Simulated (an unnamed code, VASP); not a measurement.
**C: VASP beside the unnamed code**

```xyz
2
Lattice="0.0000 1.8813 1.6676 1.8813 0.0000 1.6676 1.8813 1.8813 0.0000" Properties=species:S:1:pos:R:3 pbc="T T T"
C     1.8813    1.8813    1.6676
C     2.8219    2.8219    2.5014
```

Alike in both runs: task single point; functional LDA; k mesh 12 × 12 × 12; occupations gaussian, width 0.05 eV; no spin polarisation.

|  | VASP | unnamed code |
| --- | --- | --- |
| version | VASP 6.6.1 | unnamed code |
| potentials or method | VASP PAW LDA potentials, release 64 (C), cutoff 520 eV | scalar-relativistic, plane waves, PAW |
| valence electrons in the cell | 8 | 8 |

|  | VASP | unnamed code | unnamed code less VASP |
| --- | --- | --- | --- |
| gap on the k mesh at the Fermi level (eV) | 1.21 | 1.22 | +0.011 |
| least direct gap on the mesh (eV) | 3.58 | 3.58 | -0.002 |
| pressure (GPa) | -26.9 | -28.3 | -1.32 |
| traceless stress, the component that is largest in VASP (GPa) | 62.32 | 62.42 | +0.101 |

LDA's correlation is that of Perdew and Zunger in VASP and of Perdew and Wang (1992) in the unnamed code.

Run times:

|  | VASP | unnamed code |
| --- | --- | --- |
| wall time | not given | 1.2 s |
| run on | 1 core | 1 thread |
| processor | Intel Xeon 8259CL | Arm Neoverse V2 |
| launch command | `mpirun -np 1 vasp_std > vasp.out` | `dft run input.yaml --threads 1 --pin off --max-ram 2048MiB --backend cpu --events-out ev --progress --plain --runs-dir out` |

Each run was timed once on a host shared with other jobs, which can slow it. A time includes anything else that the run computed. The unnamed code was a development build. These times show the scale of the cost.
